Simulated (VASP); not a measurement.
# Cr (P6_3/mmc) in VASP: relaxation of shape and atoms at fixed volume with r2SCAN

Aim: the relaxation of shape and atoms at fixed volume of Cr with r2SCAN.

Program: VASP 6.6.1. These are calculated values, not measurements. Logs are shortened: lines on timing, memory, paths and dates and some standing lists are left out, and cuts for length are marked.

### 1 The cell of the first run

The structure is hexagonal, space group P6_3/mmc (No. 194). Conventional cell: a = 2.431 Å, b = 2.431 Å, c = 4.428 Å, α = 90.00°, β = 90.00°, γ = 120.00°. Cr (site symmetry -6m2) has 12 Cr at 2.43 to 2.62 Å within 3.2 Å.

This isn't the form of Cr at room conditions, which is bcc.

### 2 Relaxation of shape and atoms at fixed volume, r2SCAN (11.33 Å³/atom)

The input, POSCAR:

```
Cr
1.0
    2.4310812759      0.0000000000      0.0000000000
   -1.2155406380      2.1053781436      0.0000000000
    0.0000000000      0.0000000000      4.4277941832
Cr
2
Direct
    0.3333333333      0.6666666667      0.2500000000
    0.6666666667      0.3333333333      0.7500000000
```

The input, INCAR.step1:

```
  ALGO = Normal
  EDIFF = 1E-4
  ENCUT = 600
  GGA = PE
  ISMEAR = 0
  LASPH = T
  LCHARG = F
  LREAL = F
  LWAVE = T
  NELM = 100
  PREC = Accurate
  SIGMA = 0.1
```

The input, INCAR.step2:

```
  ALGO = Normal
  EDIFF = 1E-6
  EDIFFG = -0.01
  ENCUT = 600
  IBRION = 2
  ISIF = 4
  ISMEAR = 0
  ISTART = 1
  LASPH = T
  LCHARG = F
  LMIXTAU = T
  LREAL = F
  LWAVE = F
  METAGGA = R2SCAN
  NELM = 100
  NSW = 50
  PREC = Accurate
  SIGMA = 0.1
```

The input, KPOINTS:

```
k-points
0
Gamma
  18 18 10
```

Potentials or basis: VASP PAW PBE potentials, release 64 (Cr_pv).

Started as:

```
> cat potpaw_PBE.64/Cr_pv/POTCAR > POTCAR
> cp INCAR.step1 INCAR
> mpirun -np 1 vasp_std > vasp.out
> cp INCAR.step2 INCAR
> mpirun -np 1 vasp_std > vasp.out
```

OUTCAR:

```text
EDIFF = 1E-6
   EDIFFG = -0.01
   ENCUT = 600
   IBRION = 2
   ISIF = 4
   ISMEAR = 0
   ISTART = 1
   LASPH = T
   LREAL = F
   METAGGA = R2SCAN
   NELM = 100
   NSW = 50
   PREC = Accurate

 ion  position               nearest neighbor table
   1  0.333  0.667  0.250-   2 2.62   2 2.62   2 2.62   2 2.62   2 2.62   2 2.62
   2  0.667  0.333  0.750-   1 2.62   1 2.62   1 2.62   1 2.62   1 2.62   1 2.62

  LATTYP: Found a hexagonal cell.
 ALAT       =     2.4310812759
 C/A-ratio  =     1.8213270889

  Lattice vectors:

 A1 = (   2.4310812759,   0.0000000000,   0.0000000000)
 A2 = (  -1.2155406380,   2.1053781436,   0.0000000000)
 A3 = (   0.0000000000,   0.0000000000,   4.4277941832)

Analysis of symmetry for initial positions (statically):
=====================================================================
 Subroutine PRICEL returns:
 Original cell was already a primitive cell.

 Routine SETGRP: Setting up the symmetry group for a
 hexagonal supercell.

 Subroutine GETGRP returns: Found 24 space group operations
 (whereof 12 operations were pure point group operations)
 out of a pool of 24 trial point group operations.

The static configuration has the point symmetry D_3d.
 The point group associated with its full space group is D_6h.

Analysis of symmetry for dynamics (positions and initial velocities):
=====================================================================
 Subroutine PRICEL returns:
 Original cell was already a primitive cell.

 Routine SETGRP: Setting up the symmetry group for a
 hexagonal supercell.

 Subroutine GETGRP returns: Found 24 space group operations
 (whereof 12 operations were pure point group operations)
 out of a pool of 24 trial point group operations.

The dynamic configuration has the point symmetry D_3d.
 The point group associated with its full space group is D_6h.

 Subroutine INISYM returns: Found 24 space group operations
 (whereof 12 operations are pure point group operations),
 and found     1 'primitive' translations

----------------------------------------------------------------------------------------

                                     Primitive cell

  volume of cell :      22.6630

  direct lattice vectors                    reciprocal lattice vectors
     2.431081276  0.000000000  0.000000000     0.411339600  0.237487029  0.000000000
    -1.215540638  2.105378144  0.000000000     0.000000000  0.474974058  0.000000000
     0.000000000  0.000000000  4.427794183     0.000000000  0.000000000  0.225846089

  length of vectors
     2.431081276  2.431081276  4.427794183     0.474974058  0.474974058  0.225846089

  position of ions in fractional coordinates (direct lattice)
     0.333333333  0.666666667  0.250000000
     0.666666667  0.333333333  0.750000000

  ion indices of the primitive-cell ions
   primitive index   ion index
                 1           1
                 2           2

----------------------------------------------------------------------------------------

 KPOINTS: k-points

Automatic generation of k-mesh.
 Grid dimensions read from file:
 generate k-points for:   18   18   10

 Generating k-lattice:

  Cartesian coordinates                     Fractional coordinates (reciprocal lattice)
     0.022852200  0.013193724  0.000000000     0.055555556  0.000000000  0.000000000
     0.000000000  0.026387448  0.000000000     0.000000000  0.055555556  0.000000000
     0.000000000  0.000000000  0.022584609     0.000000000  0.000000000  0.100000000

  Length of vectors
     0.026387448  0.026387448  0.022584609

  Shift w.r.t. Gamma in fractional coordinates (k-lattice)
     0.000000000  0.000000000  0.000000000

 Subroutine IBZKPT returns following result:
 ===========================================

 Found    222 irreducible k-points:

 Following reciprocal coordinates:
            Coordinates               Weight
  0.000000  0.000000  0.000000      1.000000
  0.055556  0.000000  0.000000      6.000000
  0.111111  0.000000  0.000000      6.000000
  0.166667  0.000000  0.000000      6.000000
  0.222222 -0.000000  0.000000      6.000000
  0.277778 -0.000000  0.000000      6.000000
[... 16 lines left out ...]
  0.333333  0.111111  0.000000     12.000000
  0.388889  0.111111  0.000000     12.000000
 [... further k-points ...]
   k-points           NKPTS =    222   k-points in BZ     NKDIM =    222   number of bands    NBANDS=     16
   number of dos      NEDOS =    301   number of ions     NIONS =      2
   total plane-waves  NPLWV =  14400
   dimension x,y,z NGX =    20 NGY =   20 NGZ =   36
   dimension x,y,z NGXF=    40 NGYF=   40 NGZF=   72
   ions per type =               2
   NGX,Y,Z   is equivalent  to a cutoff of  13.68, 13.68, 13.52 a.u.
   NGXF,Y,Z  is equivalent  to a cutoff of  27.35, 27.35, 27.03 a.u.
 SYSTEM =  unknown system
   PREC   = accura    normal or accurate (medium, high low for compatibility)
   ISTART =      1    job   : 0-new  1-cont  2-samecut
   ICHARG =      0    charge: 1-file 2-atom 10-const
   ISPIN  =      1    spin polarized calculation?
   LNONCOLLINEAR =      F non collinear calculations
   LSORBIT =      F    spin-orbit coupling
   LASPH  =      T    aspherical Exc in radial PAW
   ENCUT  =  600.0 eV  44.10 Ry    6.64 a.u.   4.86  4.86  8.84*2*pi/ulx,y,z
   NELM   =    100;   NELMIN=  2; NELMDL=  0     # of ELM steps
   EDIFF  = 0.1E-05   stopping-criterion for ELM
   LREAL  =      F    real-space projection
   EDIFFG = -.1E-01   stopping-criterion for IOM
   NSW    =     50    number of steps for IOM
   IBRION =      2    ionic relax: 0-MD 1-quasi-New 2-CG
   NFREE  =      1    steps in history (QN), initial steepest desc. (CG)
   ISIF   =      4    stress and relaxation
   ISYM   =      2    0-nonsym 1-usesym 2-fastsym
   POTIM  = 0.5000    time-step for ionic-motion
   TEBEG  =    0.0;   TEEND  =   0.0 temperature during run
   PSTRESS=    0.0 pullay stress
   NELECT =      24.0000    total number of electrons
   NUPDOWN=      -1.0000    fix difference up-down
   EMIN   =  10.00;   EMAX   =-10.00  energy-range for DOS
   EFERMI =   0.00;   METHOD = LEGACY
   ISMEAR =     0;   SIGMA  =   0.10  broadening in eV -4-tet -1-fermi 0-gaus
   EFERMI_NEDOS =   21; number of points for ismear=-14 and -15
   IALGO  =     38    algorithm
   IMIX   =      4    mixing-type and parameters
     AMIX     =   0.40;   BMIX     =  1.00
     AMIX_MAG =   1.60;   BMIX_MAG =  1.00
  volume/ion in A,a.u.               =      11.33        76.47
  Fermi-wavevector in a.u.,A,eV,Ry     =   1.668679  3.153347 37.885300  2.784491
  Thomas-Fermi vector in A             =   2.754485
   LORBIT       =      0    0 simple, 1 ext, 2 COOP (PROOUT), +10 PAW based schemes
   METAGGA = R2SCAN    functional components
   LHFCALC =     F    Hartree Fock is set to
   AEXX    =    0.0000 exact exchange contribution
   IVDW    =     0    specifies the selected vdW correction
   LEPSILON=     F    determine dielectric tensor
   LRPA    =     F    only Hartree local field effects (RPA)
 conjugate gradient relaxation of ions
 non-spin polarized calculation
 Gauss-broadening in eV      SIGMA  =   0.10
  energy-cutoff  :      600.00
  volume of cell :       22.66
 maximum number of plane-waves:       774
 NGX is ok and might be reduce to    20
   NGX =  9   NGY =  9   NGZ = 17

--------------------------------------- Ionic step        1  -------------------------------------------

 number of electron      24.0000007 magnetization

 Free energy of the ion-electron system (eV)
  ---------------------------------------------------
  ext. energy  EPLUGINS =         0.00000000
  ---------------------------------------------------
  free energy    TOTEN  =       -28.66844612 eV

  energy without entropy =      -28.65662557  energy(sigma->0) =      -28.66253584

------------------------ aborting loop because EDIFF is reached ----------------------------------------

  FORCE on cell =-STRESS in cart. coord.  units (eV):
  Direction    XX          YY          ZZ          XY          YZ          ZX
  --------------------------------------------------------------------------------------
  -------------------------------------------------------------------------------------
  Total        1.3301466      1.3301466      1.1401289     -0.0000000      0.0000000      0.0000000
  in kB       94.0357712     94.0357712     80.6023188     -0.0000000      0.0000000      0.0000000
  external PRESSURE =      89.5579538 kB  Pullay stress =       0.0000000 kB

 VOLUME and BASIS-vectors are now :
 -----------------------------------------------------------------------------
  energy-cutoff  :      600.00
  volume of cell :       22.66
      direct lattice vectors                 reciprocal lattice vectors
     2.431081276  0.000000000  0.000000000     0.411339600  0.237487029  0.000000000
    -1.215540638  2.105378144  0.000000000     0.000000000  0.474974058  0.000000000
     0.000000000  0.000000000  4.427794183     0.000000000  0.000000000  0.225846089
[... 37 lines left out ...]
 POSITION                                       TOTAL-FORCE (eV/Angst)
 -----------------------------------------------------------------------------------
     -0.00000      1.40573      1.10357         0.000000      0.000000     -0.000000
      1.21740      0.70287      3.31071        -0.000000     -0.000000      0.000000
 -----------------------------------------------------------------------------------
    total drift:                                0.000000     -0.000000      0.000000

  FREE ENERGIE OF THE ION-ELECTRON SYSTEM (eV)
  ---------------------------------------------------
  free  energy   TOTEN  =       -28.6685909708 eV

  energy  without entropy=      -28.6563995893  energy(sigma->0) =      -28.66249528

--------------------------------------- Ionic step        3  -------------------------------------------

 number of electron      24.0000006 magnetization

 Free energy of the ion-electron system (eV)
  ---------------------------------------------------
  ext. energy  EPLUGINS =         0.00000000
  ---------------------------------------------------
  free energy    TOTEN  =       -28.66863507 eV

  energy without entropy =      -28.65656485  energy(sigma->0) =      -28.66259996

 E-fermi :  11.0915     XC(G=0): -15.0739

 val. band max:       11.0791723308   @ k =   0.0556   0.0000   0.1000
 cond. band min:      11.0999021294   @ k =   0.1111   0.0000   0.4000
 fundamental gap:      0.0207297986
 Fermi energy:        11.0914629066

 k-point     1 :       0.0000    0.0000    0.0000
  band No.  band energies     occupation
      1     -33.9098      2.00000
      2     -33.1205      2.00000
      3     -32.9093      2.00000
      4     -32.9093      2.00000
      5     -32.8398      2.00000
      6     -32.8398      2.00000
[... 8 lines left out ...]
     15      12.4585      0.00000
     16      12.4585      0.00000
[... 419 lines left out ...]
 k-point    24 :       0.3889    0.1111    0.0000
  band No.  band energies     occupation
      1     -33.9204      2.00000
      2     -33.8146      2.00000
      3     -33.4718      2.00000
      4     -33.2485      2.00000
      5     -33.2218      2.00000
      6     -33.1232      2.00000
[... 8 lines left out ...]
     15      13.4675      0.00000
     16      13.9268      0.00000

 [... further k-points ...]

------------------------ aborting loop because EDIFF is reached ----------------------------------------

  FORCE on cell =-STRESS in cart. coord.  units (eV):
  Direction    XX          YY          ZZ          XY          YZ          ZX
  --------------------------------------------------------------------------------------
  -------------------------------------------------------------------------------------
  Total        1.2568225      1.2568225      1.2507437     -0.0000000      0.0000000      0.0000000
  in kB       88.8520632     88.8520632     88.4223185     -0.0000000      0.0000000      0.0000000
  external PRESSURE =      88.7088149 kB  Pullay stress =       0.0000000 kB

 VOLUME and BASIS-vectors are now :
 -----------------------------------------------------------------------------
  energy-cutoff  :      600.00
  volume of cell :       22.66
      direct lattice vectors                 reciprocal lattice vectors
     2.433558128 -0.000000000  0.000000000     0.410920943  0.237245317  0.000000000
    -1.216779064  2.107523160  0.000000000     0.000000000  0.474490634  0.000000000
     0.000000000  0.000000000  4.418785638    -0.000000000 -0.000000000  0.226306520

 POSITION                                       TOTAL-FORCE (eV/Angst)
 -----------------------------------------------------------------------------------
     -0.00000      1.40502      1.10470        -0.000000      0.000000      0.000000
      1.21678      0.70251      3.31409         0.000000     -0.000000     -0.000000
 -----------------------------------------------------------------------------------
    total drift:                                0.000000     -0.000000      0.000000

  FREE ENERGIE OF THE ION-ELECTRON SYSTEM (eV)
  ---------------------------------------------------
  free  energy   TOTEN  =       -28.6686350665 eV

  energy  without entropy=      -28.6565648478  energy(sigma->0) =      -28.66259996

 reached required accuracy - stopping structural energy minimisation
```

Wall time 11 min (1 thread of Intel Xeon Platinum 8488C (Sapphire Rapids), shared host); peak memory 0.21 GiB.

What came out:

- Free energy: -28.6686 eV
- Energy gained by relaxing: 0.1 meV/atom
- Ionic steps: 3
- Pressure after relaxing: 8.9 GPa
- Band gap on the k mesh: zero (bands 12 and 13 overlap by 1.57 eV)

The path:
```
step  energy change (eV)  largest force (eV/Å)  pressure (GPa)  volume (Å³)
   1              0.0000                0.0000            8.96        22.66
   2             -0.0001                0.0000            8.83        22.66
   3             -0.0002                0.0000            8.87        22.66
```

Final structure:
```cif
data_structure
_symmetry_space_group_name_H-M 'P 1'
_symmetry_Int_Tables_number 1
_cell_length_a 2.4336
_cell_length_b 2.4336
_cell_length_c 4.4188
_cell_angle_alpha 90.000
_cell_angle_beta 90.000
_cell_angle_gamma 120.000
_cell_volume 22.66
loop_
_atom_site_label
_atom_site_type_symbol
_atom_site_fract_x
_atom_site_fract_y
_atom_site_fract_z
_atom_site_occupancy
Cr1 Cr 0.33333 0.66667 0.25000 1
Cr2 Cr 0.66667 0.33333 0.75000 1
```

Caveat: the PAW data sets were made with another functional, which shifts forces and pressure a little; the run has no spin polarisation.
